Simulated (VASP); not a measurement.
Ga:

```
Ga
1.0
     2.77000    0.00000    0.00000
    -1.38500    2.39889    0.00000
     0.00000    0.00000    4.52341
Ga
2
Cartesian
  0.0000 1.5993 1.1309
  1.3850 0.7996 3.3926
```

This isn't the form of Ga at room conditions, which is orthorhombic.

| Item | Value |
| --- | --- |
| Program | VASP 6.6.1 |
| Task | relaxation of cell and atoms |
| Functional | PBEsol |
| Potentials or basis | VASP PAW PBE potentials, release 64 (Ga_d) |
| Cutoff | 500 eV |
| k mesh | 10 × 10 × 6 |
| Occupations | fermi-dirac, width 0.1 eV |
| Spin | no spin polarisation |

At the start: pressure 15.6 GPa; volume 15.03 Å³/atom.

How do energy, volume and symmetry change on relaxing?

Over 6 steps the energy falls by 118.1 meV/atom and the volume is 17.82 Å³/atom (+18.6 %); space group P6_3/mmc (No. 194, to 0.1 Å) before and after.

Step by step:
```csv
step,energy change (eV),largest force (eV/Å),pressure (GPa),volume (Å³)
1,0.0000,0.0000,15.61,30.06
2,-0.2268,0.0000,-2.07,36.88
3,-0.2362,0.0000,0.11,35.49
4,-0.2362,0.0000,-0.07,35.61
5,-0.2363,0.0000,-0.11,35.63
6,-0.2363,0.0000,-0.05,35.64
```

Final structure:
```
Ga
1.0
     2.91456    0.00000    0.00000
    -1.45728    2.52408    0.00000
     0.00000    0.00000    4.84471
Ga
2
Direct
  0.33333 0.66667 0.25000
  0.66667 0.33333 0.75000
```

Caveat: the volume moved by over 15 % at a fixed basis, so the end points are rough; the PAW data sets were made with another functional, which shifts forces and pressure a little.

Timing: the PBEsol cell relaxation behind this (2 atoms in its input) took 78 s (wall time) on one MPI rank of Intel Xeon (Emerald Rapids). Command: `mpirun -np 1 vasp_std > vasp.out`. The host was shared, so the time is rough.
